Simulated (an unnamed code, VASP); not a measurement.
**One calculation of Fe2Ni, two programs**

File POSCAR:

```
Fe2Ni
1.0
    0.0000000000      3.2641430000      3.2641430000
    3.2641430000      0.0000000000      3.2641430000
    3.2641430000      3.2641430000      0.0000000000
Fe Ni
4 2
Direct
    0.1250000000      0.1250000000      0.6250000000
    0.1250000000      0.6250000000      0.1250000000
    0.6250000000      0.1250000000      0.1250000000
    0.1250000000      0.1250000000      0.1250000000
    0.7500000000      0.7500000000      0.7500000000
    0.5000000000      0.5000000000      0.5000000000
```

The input INCAR.step1:

```
SYSTEM = Fe2Ni
ALGO = Normal
EDIFF = 1E-4
ENCUT = 520
GGA = PE
ISMEAR = 0
LASPH = .TRUE.
LCHARG = .FALSE.
LREAL = .FALSE.
LWAVE = .TRUE.
NBANDS = 35
NELM = 100
PREC = Accurate
SIGMA = 0.1
```

INCAR.step2

```
SYSTEM = Fe2Ni
ALGO = Normal
EDIFF = 1E-7
ENCUT = 520
ISIF = 2
ISMEAR = 0
ISTART = 1
LASPH = .TRUE.
LCHARG = .TRUE.
LELF = .TRUE.
LMIXTAU = .TRUE.
LREAL = .FALSE.
LVHAR = .TRUE.
LWAVE = .FALSE.
METAGGA = R2SCAN
NBANDS = 35
NELM = 100
PREC = Accurate
SIGMA = 0.1
```

The input KPOINTS:

```
k-points
0
G
  10 10 10
  0 0 0
```

Input for the unnamed code:

```yaml
crystal:
  lattice:
    - [0.0, 3.264143, 3.264143]
    - [3.264143, 0.0, 3.264143]
    - [3.264143, 3.264143, 0.0]
  atoms:
    - { symbol: Fe, position: [0.125, 0.125, 0.625] }
    - { symbol: Fe, position: [0.125, 0.625, 0.125] }
    - { symbol: Fe, position: [0.625, 0.125, 0.125] }
    - { symbol: Fe, position: [0.125, 0.125, 0.125] }
    - { symbol: Ni, position: [0.75, 0.75, 0.75] }
    - { symbol: Ni, position: [0.5, 0.5, 0.5] }
basis:
  ecutwfc: 500
kpoints:
  mp_grid: { grid: [10, 10, 10] }
hamiltonian:
  xc: r2scan
scf:
  occupations: { method: gaussian, width: 0.1 }
  lower_state_search: "off"
output:
  forces: true
  stress: true
  eigenvalues: true
```

Alike in both runs: task single point; functional r2SCAN; k mesh 10 × 10 × 10; occupations gaussian, width 0.1 eV; no spin polarisation.

```csv
,VASP,unnamed code
version,VASP 6.6.1,unnamed code
potentials or method,"VASP PAW PBE potentials, release 64 (Fe, Ni), cutoff 520 eV","scalar-relativistic, plane waves, PAW"
valence electrons in the cell,52,100
```

The unnamed code gave:

| Quantity | Value |
| --- | --- |
| gap on the k mesh at the Fermi level (eV) | none |
| pressure (GPa) | -17.2 |

Problem. Which values does VASP return?

Solution. gap on the k mesh at the Fermi level (eV): none; pressure (GPa): -16.7.

VASP's potentials were made for PBE, not for r2SCAN. A gap of «none» marks a metal or a gap that the smearing closes. VASP's potentials hold 52 valence electrons a cell and the unnamed code's 100, so a difference there can come from the potentials and not from the codes.

How long it took:

|  | unnamed code | VASP |
| --- | --- | --- |
| wall time | 44 s | not given |
| run on | 1 thread | 1 core |
| processor | Arm Neoverse V1 | Intel Xeon Platinum 8375C (Ice Lake) |
| launch command | `dft run input.yaml --threads 1 --pin off --max-ram 2560MiB --backend cpu --events-out ev --progress --plain --runs-dir out` | `mpirun -np 1 vasp_std > vasp.out` |

Each run was timed once on a shared host, so it is rough. A run may also have computed things that aren't shown. The unnamed code was a development build. These times show the scale of the cost.
